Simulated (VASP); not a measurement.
# C25O in VASP: single point with PBE+D3(BJ)

Aim: the single point of C25O with PBE+D3(BJ).

Everything below comes from runs of VASP 6.6.1. Logs are shortened: lines on timing, memory, paths and dates and some standing lists are left out, and cuts for length are marked.

## (1) The cell of the first run

The cell holds a slab with vacuum, 26 atoms: a = 4.931 Å, b = 7.223 Å, c = 23.786 Å, α = 90.00°, β = 90.00°, γ = 109.96°.

## (2) Single point, PBE+D3(BJ)

The input, INCAR:

```
PREC = Accurate
ENCUT = 520
EDIFF = 1E-6
ISMEAR = 0
SIGMA = 0.05
LREAL = Auto
LASPH = T
NELM = 100
ALGO = Normal
ISIF = 2
LWAVE = F
LCHARG = T
LDIPOL = T
IDIPOL = 3
DIPOL = 0.5 0.5 0.293
GGA = PE
IVDW = 12
LELF = T
LVHAR = T
LVACPOTAV = T
NBANDS = 72
```

The input, KPOINTS:

```
Automatic mesh
0
Gamma
  6 4 1
```

The input, POSCAR:

```
C25O
1.0
    4.9311586502      0.0000000000      0.0000000000
   -2.4655793251      6.7895556517      0.0000000000
    0.0000000000      0.0000000000     23.7859273492
C O
25 1
Direct
    0.2500000000      0.0000000000      0.1681666618
    0.2500000000      0.5000000000      0.1681666618
    0.7500000000      0.0000000000      0.1681666618
    0.7500000000      0.5000000000      0.1681666618
    0.0000000000      0.0000000000      0.1980626486
    0.0000000000      0.5000000000      0.1980626486
    0.5000000000      0.0000000000      0.1980626486
    0.5000000000      0.5000000000      0.1980626486
    0.0000000000      0.0000000000      0.2578893198
    0.0000000000      0.5000000000      0.2578893198
    0.5000000000      0.0000000000      0.2578893198
    0.5000000000      0.5000000000      0.2578893198
    0.2500000000      0.0000000000      0.2870659527
    0.2500000000      0.5000000000      0.2870659527
    0.7500000000      0.0000000000      0.2870659527
    0.7500000000      0.5000000000      0.2870659527
    0.2500000000      0.0000000000      0.3496842014
    0.2500000000      0.5000000000      0.3496842014
    0.7500000000      0.0000000000      0.3496842014
    0.7500000000      0.5000000000      0.3496842014
    0.0000000000      0.0000000000      0.3756812681
    0.0000000000      0.5000000000      0.3756812681
    0.5000000000      0.0000000000      0.3756812681
    0.5000000000      0.5000000000      0.3756812681
    0.2500000000      0.1250000000      0.5543583462
    0.2500000000      0.1250000000      0.5060104310
```

Potentials or basis: VASP PAW PBE potentials, release 64 (C, O).

On the command line:

```sh
> cat potpaw_PBE.64/C/POTCAR potpaw_PBE.64/O/POTCAR > POTCAR
> mpirun -np 1 vasp_std > vasp.out
```

OUTCAR:

```text
PREC = Accurate
   ENCUT = 520
   EDIFF = 1E-6
   ISMEAR = 0
   LREAL = Auto
   LASPH = T
   NELM = 100
   ISIF = 2
   GGA = PE
   IVDW = 12
 IVDW          = 12

 ion  position               nearest neighbor table
   1  0.250  0.000  0.168-   5 1.42   7 1.42
   2  0.250  0.500  0.168-   6 1.42   8 1.42
   3  0.750  0.000  0.168-   5 1.42   7 1.42
   4  0.750  0.500  0.168-   6 1.42   8 1.42
   5  0.000  0.000  0.198-   9 1.42   3 1.42   1 1.42
   6  0.000  0.500  0.198-  10 1.42   4 1.42   2 1.42
   7  0.500  0.000  0.198-  11 1.42   3 1.42   1 1.42
   8  0.500  0.500  0.198-  12 1.42   4 1.42   2 1.42
   9  0.000  0.000  0.258-  13 1.41  15 1.41   5 1.42
  10  0.000  0.500  0.258-  14 1.41  16 1.41   6 1.42
[... 8 lines left out ...]
  19  0.750  0.000  0.350-  21 1.38  23 1.38  15 1.49
  20  0.750  0.500  0.350-  22 1.38  24 1.38  16 1.49
  21  0.000  0.000  0.376-  17 1.38  19 1.38
  22  0.000  0.500  0.376-  18 1.38  20 1.38
  23  0.500  0.000  0.376-  17 1.38  19 1.38
  24  0.500  0.500  0.376-  18 1.38  20 1.38
  25  0.250  0.125  0.554-  26 1.15
  26  0.250  0.125  0.506-  25 1.15

  LATTYP: Found a base centered orthorhombic cell.
 ALAT       =     4.9311586502
 B/A-ratio  =     2.7537364475
 C/A-ratio  =     4.8235980702

  Lattice vectors:

 A1 = (   2.4655793251,  -6.7895556517,   0.0000000000)
 A2 = (   2.4655793251,   6.7895556517,   0.0000000000)
 A3 = (   0.0000000000,   0.0000000000,  23.7859273492)

Analysis of symmetry for initial positions (statically):
=====================================================================
 Subroutine PRICEL returns:
 Original cell was already a primitive cell.

 Routine SETGRP: Setting up the symmetry group for a
 base centered orthorhombic supercell.

 Subroutine GETGRP returns: Found  1 space group operations
 (whereof  1 operations were pure point group operations)
 out of a pool of  8 trial point group operations.

The static configuration has the point symmetry C_1 .

Analysis of symmetry for dynamics (positions and initial velocities):
=====================================================================
 Subroutine PRICEL returns:
 Original cell was already a primitive cell.

 Routine SETGRP: Setting up the symmetry group for a
 base centered orthorhombic supercell.

 Subroutine GETGRP returns: Found  1 space group operations
 (whereof  1 operations were pure point group operations)
 out of a pool of  8 trial point group operations.

The dynamic configuration has the point symmetry C_1 .

 Subroutine INISYM returns: Found  1 space group operations
 (whereof  1 operations are pure point group operations),
 and found     1 'primitive' translations

----------------------------------------------------------------------------------------

                                     Primitive cell

  volume of cell :     796.3618

  direct lattice vectors                    reciprocal lattice vectors
     4.931158650  0.000000000  0.000000000     0.202792096  0.073642522  0.000000000
    -2.465579325  6.789555652  0.000000000     0.000000000  0.147285044  0.000000000
     0.000000000  0.000000000 23.785927349     0.000000000  0.000000000  0.042041665

  length of vectors
     4.931158650  7.223375067 23.785927349     0.215749520  0.147285044  0.042041665

  position of ions in fractional coordinates (direct lattice)
     0.250000000  0.000000000  0.168166662
     0.250000000  0.500000000  0.168166662
     0.750000000  0.000000000  0.168166662
     0.750000000  0.500000000  0.168166662
     0.000000000  0.000000000  0.198062649
     0.000000000  0.500000000  0.198062649
[... 18 lines left out ...]
     0.250000000  0.125000000  0.554358346
     0.250000000  0.125000000  0.506010431

  ion indices of the primitive-cell ions
   primitive index   ion index
                 1           1
                 2           2
                 3           3
                 4           4
                 5           5
                 6           6
[... 18 lines left out ...]
                25          25
                26          26

----------------------------------------------------------------------------------------

 KPOINTS: Automatic mesh

[... 32 lines left out ...]
|     Results are often still useful ...                                      |
|                                                                             |
 -----------------------------------------------------------------------------

 WARNING: IBZKPT: internal override: KBLOWUP is changed to .FALSE.
      ... skipping the blow-up phase ...

 Subroutine IBZKPT returns following result:
 ===========================================

 Found     14 irreducible k-points:

 Following reciprocal coordinates:
            Coordinates               Weight
  0.000000  0.000000  0.000000      1.000000
  0.166667  0.000000  0.000000      2.000000
  0.333333 -0.000000  0.000000      2.000000
  0.500000 -0.000000  0.000000      1.000000
  0.000000  0.250000  0.000000      2.000000
  0.166667  0.250000  0.000000      2.000000
  0.333333  0.250000  0.000000      2.000000
  0.500000  0.250000  0.000000      2.000000
 -0.333333  0.250000  0.000000      2.000000
 -0.166667  0.250000  0.000000      2.000000
  0.000000  0.500000  0.000000      1.000000
  0.166667  0.500000  0.000000      2.000000
  0.333333  0.500000  0.000000      2.000000
  0.500000  0.500000  0.000000      1.000000
   k-points           NKPTS =     14   k-points in BZ     NKDIM =     14   number of bands    NBANDS=     72
   number of dos      NEDOS =    301   number of ions     NIONS =     26
   total plane-waves  NPLWV = 388800
   dimension x,y,z NGX =    40 NGY =   54 NGZ =  180
   dimension x,y,z NGXF=    80 NGYF=  108 NGZF=  360
   ions per type =              25   1
   NGX,Y,Z   is equivalent  to a cutoff of  13.49, 12.43, 12.58 a.u.
   NGXF,Y,Z  is equivalent  to a cutoff of  26.97, 24.86, 25.16 a.u.
 SYSTEM =  unknown system
   PREC   = accura    normal or accurate (medium, high low for compatibility)
   ISTART =      0    job   : 0-new  1-cont  2-samecut
   ICHARG =      2    charge: 1-file 2-atom 10-const
   ISPIN  =      1    spin polarized calculation?
   LNONCOLLINEAR =      F non collinear calculations
   LSORBIT =      F    spin-orbit coupling
   LASPH  =      T    aspherical Exc in radial PAW
   ENCUT  =  520.0 eV  38.22 Ry    6.18 a.u.   9.17 13.43 44.23*2*pi/ulx,y,z
   NELM   =    100;   NELMIN=  2; NELMDL= -5     # of ELM steps
   EDIFF  = 0.1E-05   stopping-criterion for ELM
   LREAL  =      T    real-space projection
   EDIFFG = 0.1E-04   stopping-criterion for IOM
   NSW    =      0    number of steps for IOM
   IBRION =     -1    ionic relax: 0-MD 1-quasi-New 2-CG
   NFREE  =      0    steps in history (QN), initial steepest desc. (CG)
   ISIF   =      2    stress and relaxation
   ISYM   =      2    0-nonsym 1-usesym 2-fastsym
   POTIM  = 0.5000    time-step for ionic-motion
   TEBEG  =    0.0;   TEEND  =   0.0 temperature during run
   PSTRESS=    0.0 pullay stress
   NELECT =     106.0000    total number of electrons
   NUPDOWN=      -1.0000    fix difference up-down
   EMIN   =  10.00;   EMAX   =-10.00  energy-range for DOS
   EFERMI =   0.00;   METHOD = LEGACY
   ISMEAR =     0;   SIGMA  =   0.05  broadening in eV -4-tet -1-fermi 0-gaus
   EFERMI_NEDOS =   21; number of points for ismear=-14 and -15
   IALGO  =     38    algorithm
   IMIX   =      4    mixing-type and parameters
     AMIX     =   0.40;   BMIX     =  1.00
     AMIX_MAG =   1.60;   BMIX_MAG =  1.00
  volume/ion in A,a.u.               =      30.63       206.70
  Fermi-wavevector in a.u.,A,eV,Ry     =   0.835872  1.579570  9.506155  0.698683
  Thomas-Fermi vector in A             =   1.949503
   LORBIT       =      0    0 simple, 1 ext, 2 COOP (PROOUT), +10 PAW based schemes
   GGA     = PE    functional components
   LHFCALC =     F    Hartree Fock is set to
   AEXX    =    0.0000 exact exchange contribution
   IVDW    =    12    specifies the selected vdW correction
   LEPSILON=     F    determine dielectric tensor
   LRPA    =     F    only Hartree local field effects (RPA)
 non-spin polarized calculation
 Gauss-broadening in eV      SIGMA  =   0.05
  energy-cutoff  :      520.00
  volume of cell :      796.36
 maximum number of plane-waves:     21493
 NGX is ok and might be reduce to    40

 dipolmoment           0.000000      0.000000      0.084016 electrons x Angstroem

 number of electron     106.0000011 magnetization

 dipolmoment           0.000000      0.000000     -0.082612 electrons x Angstroem

 Free energy of the ion-electron system (eV)
  ---------------------------------------------------
  ext. energy  EPLUGINS =         0.00000000
  ---------------------------------------------------
  free energy    TOTEN  =      -210.12391967 eV

  energy without entropy =     -210.09556631  energy(sigma->0) =     -210.10974299

 E-fermi :  -3.5431     XC(G=0):  -3.9479

 val. band max:       -3.5448904975   @ k =   0.3333  -0.0000   0.0000
 cond. band min:      -3.5354942547   @ k =   0.3333   0.2500   0.0000
 fundamental gap:      0.0093962427
 Fermi energy:        -3.5431047028

 k-point     1 :       0.0000    0.0000    0.0000
  band No.  band energies     occupation
      1     -26.4498      2.00000
      2     -22.3604      2.00000
      3     -22.0972      2.00000
      4     -20.6531      2.00000
      5     -20.4077      2.00000
      6     -18.2916      2.00000
[... 941 lines left out ...]
     64       1.9965      0.00000
     65       1.9990      0.00000
 [bands above 65 left out]

------------------------ aborting loop because EDIFF is reached ----------------------------------------

 Edisp (eV)   -2.88736

 E8    (eV) :    -0.8531

  FORCE on cell =-STRESS in cart. coord.  units (eV):
  Direction    XX          YY          ZZ          XY          YZ          ZX
  --------------------------------------------------------------------------------------
  -------------------------------------------------------------------------------------
  Total      -0.36901    -0.84263     3.25027     0.06810     0.01438     0.02606
  in kB      -0.74240    -1.69527     6.53913     0.13701     0.02893     0.05243
  external pressure =        1.37 kB  Pullay stress =        0.00 kB

 VOLUME and BASIS-vectors are now :
 -----------------------------------------------------------------------------
  energy-cutoff  :      520.00
  volume of cell :      796.36
      direct lattice vectors                 reciprocal lattice vectors
     4.931158650  0.000000000  0.000000000     0.202792096  0.073642522  0.000000000
    -2.465579325  6.789555652  0.000000000     0.000000000  0.147285044  0.000000000
     0.000000000  0.000000000 23.785927349     0.000000000  0.000000000  0.042041665

 POSITION                                       TOTAL-FORCE (eV/Angst)
 -----------------------------------------------------------------------------------
      1.23279      0.00000      4.00000         0.002880      0.000206      1.822892
      0.00000      3.39478      4.00000        -0.000664     -0.000459      1.830359
      3.69837      0.00000      4.00000        -0.003114      0.000355      1.814757
      2.46558      3.39478      4.00000         0.000469     -0.001238      1.830193
      0.00000      0.00000      4.71110        -0.002386      0.000632     -3.427074
     -1.23279      3.39478      4.71110        -0.000694     -0.000527     -3.445074
[... 18 lines left out ...]
      0.92459      0.84869     13.18593         0.002298      0.003980     -0.745393
      0.92459      0.84869     12.03593         0.007948      0.008111      0.703522
 -----------------------------------------------------------------------------------
    total drift:                                0.002771      0.006513     -0.025440

  FREE ENERGIE OF THE ION-ELECTRON SYSTEM (eV)
  ---------------------------------------------------
  free  energy   TOTEN  =      -213.0112775061 eV

  energy  without entropy=     -212.9829241488  energy(sigma->0) =     -212.99710083

 vacuum level on the upper side and lower side of the slab         2.946         3.393
```

Wall time 32 min (1 thread of Intel Xeon (Emerald Rapids), shared host); peak memory 1 GiB.

Results:

```yaml
Free_energy: -213.0113 eV
Largest_force: 3.445 eV/Å
Band_gap_on_the_k_mesh: zero (bands 53 and 54 overlap by 0.09 eV)
Dispersion_energy_per_atom: -0.111 eV
```

Forces in eV/Å, atoms in the order of the input:
```
C    0.003  0.000  1.823
C   -0.001  0.000  1.830
C   -0.003  0.000  1.815
C    0.000 -0.001  1.830
C   -0.002  0.001 -3.427
C   -0.001 -0.001 -3.445
C    0.002  0.000 -3.424
C    0.000 -0.001 -3.444
C   -0.012 -0.001  1.570
C   -0.001  0.001  1.581
C    0.012 -0.001  1.576
C    0.001  0.000  1.579
C   -0.006  0.001  0.025
C    0.001 -0.003  0.006
C    0.006  0.001  0.002
C   -0.002 -0.001  0.006
C    0.001  0.009  0.098
C    0.000 -0.004 -0.004
C   -0.001  0.005 -0.033
C    0.000 -0.003 -0.010
C   -0.052 -0.020 -0.037
C   -0.002  0.001  0.054
C    0.045 -0.005  0.033
C    0.002  0.011  0.039
C    0.002  0.004 -0.745
O    0.008  0.008  0.704
```
